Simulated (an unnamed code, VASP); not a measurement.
**Two plane-wave programs on GaCuC4N4**

```
Ga Cu C N
1.0
     5.82043    0.00533    0.00713
     0.00538    5.86847    0.00085
     0.00644    0.00089    5.90124
Ga Cu C N
1 1 4 4
Direct
  0.00007 0.00054 0.00047
  0.49992 0.49947 0.49949
  0.19313 0.19495 0.19351
  0.19563 0.80651 0.80789
  0.80566 0.19297 0.80593
  0.80573 0.80648 0.19356
  0.30678 0.30939 0.30839
  0.30932 0.69166 0.69255
  0.69183 0.30673 0.69010
  0.69194 0.69129 0.30812
```

Change from the starting cell: cell x1, atoms moved at random (sigma 0.15 Å) and cell strained at random (1.5 %), then relaxed without symmetry.

Alike in both runs: functional PBE; k mesh 2 × 2 × 2; occupations gaussian, width 0.1 eV; no spin polarisation.

The unnamed code relaxed the structure, and its values are those at the end. VASP's run is a single point on that final structure, the one shown.

|  | VASP | unnamed code |
| --- | --- | --- |
| version | VASP 6.6.1 | unnamed code |
| potentials or method | VASP PAW PBE potentials, release 64 (Ga_d, Cu, C, N) | scalar-relativistic, plane waves, PAW |
| plane-wave cutoff (eV) | 520 | 420 |
| valence electrons in the cell | 60 | 68 |

|  | VASP | unnamed code | unnamed code less VASP |
| --- | --- | --- | --- |
| gap on the k mesh at the Fermi level (eV) | 3.20 | 3.19 | -0.009 |
| least direct gap on the mesh (eV) | 3.22 | 3.21 | -0.009 |
| pressure (GPa) | 0.4 | 0.0 | -0.44 |
| rms of the force components (eV/Å) | 0.211 | 0.002 | -0.2093 |

One of these differences is far larger than is usual between the two programs; its cause wasn't traced. VASP's potentials hold 60 valence electrons a cell and the unnamed code's 68, so a difference there can come from the potentials and not from the codes.

The k mesh is coarse, so the values compare programs but aren't converged. Noted on VASP's run: the standard files for N, O and F lose accuracy on very short bonds.

How long it took:

- unnamed code: 23 s of wall time on 1 thread of an AMD EPYC 9R45 (Zen 5), started by `dft run input.yaml --threads 1 --pin off --max-ram 2560MiB --backend cpu --events-out ev --progress --plain --runs-dir out`.

Each run was timed once on a shared host, so it is rough. The unnamed code's time covers its whole relaxation, of 10 steps. The unnamed code was a development build. These times show the scale of the cost.
